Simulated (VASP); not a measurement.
# Hf8O15 (a cell with a defect): single point with PBE

System: Hf8O15 (a cell with a defect).

```xyz
23
Lattice="-3.6048 3.6048 5.2647 3.6048 -3.6048 5.2647 3.6048 3.6048 -5.2647" Properties=species:S:1:pos:R:3 pbc="T T T"
Hf    1.7626    1.7979   -2.6608
Hf    1.8430   -1.8068    2.6040
Hf   -1.6960    1.7982    2.5642
Hf    1.6968    1.7983    2.5641
Hf    0.0004    0.0338    0.0809
Hf    3.6052   -0.0455   -0.0068
Hf    0.0004    3.5627    0.0811
Hf    0.0003    0.0374    5.2571
O     3.6051    1.7988   -1.5043
O     3.6052   -1.8058    3.7513
O     0.0004    1.7989    3.7243
O     1.6718    3.8294   -1.0981
O     1.9337    0.2245    4.1665
O    -1.9332    3.3734    4.1660
O     1.9339    3.3735    4.1661
O     1.7975   -0.0203    1.5351
O     5.4128   -0.0203    1.5352
O     1.7966    3.6168    1.5352
O     1.8089    0.0119    6.7998
O     0.0004    1.7980    1.1910
O     3.6051    1.7987    1.2511
O     0.0003    5.4033    0.9702
O     0.0004    1.7980    6.3531
```

| Quantity | Value |
| --- | --- |
| Program | VASP 6.6.1 |
| Task | single point |
| Functional | PBE |
| Potentials or basis | VASP PAW PBE potentials, release 64 (Hf_pv, O) |
| Cutoff | 520 eV |
| k mesh | 2 × 2 × 2, shifted |
| Occupations | fermi-dirac, width 0.01 eV |
| Spin | no spin polarisation |

- Largest force: 0.231 eV/Å

Forces in eV/Å, atoms in the order of the input:
```
Hf  -0.045  0.000 -0.226
Hf   0.045  0.000 -0.226
Hf   0.173  0.000 -0.021
Hf  -0.173  0.000 -0.021
Hf   0.000  0.081  0.139
Hf   0.000 -0.044  0.151
Hf   0.000 -0.081  0.139
Hf   0.000  0.044  0.152
O    0.000  0.000 -0.048
O    0.000  0.000  0.043
O    0.000  0.000  0.124
O    0.014  0.056 -0.056
O   -0.014  0.056 -0.056
O    0.014 -0.057 -0.055
O   -0.014 -0.057 -0.056
O   -0.018 -0.018  0.082
O    0.018 -0.018  0.082
O   -0.018  0.018  0.081
O    0.018  0.019  0.081
O    0.000  0.000 -0.007
O    0.000  0.000 -0.089
O    0.000  0.000 -0.211
O    0.000  0.000 -0.002
```

Levels at points of the mesh, in eV from the Fermi level:
```tsv
k point	band 80	band 81	band 82	band 83	band 84	band 85	band 86	band 87	band 88	band 89
(0.25, 0.25, 0.25)	-0.94	-0.78	-0.78	-0.56	-0.48	3.34	4.13	4.31	4.55	4.58
```

It took 5.3 min on 1 thread of Oxide Virtual Turin-like Processor (shared host), peak memory 0.42 GiB.

Caveat: the cell carries a net charge on a neutralising background, which shifts energy and pressure; the cell is charged against a uniform background, so pressure and absolute levels hang on convention; spin-orbit coupling is left out, which moves the levels of the heavy elements.
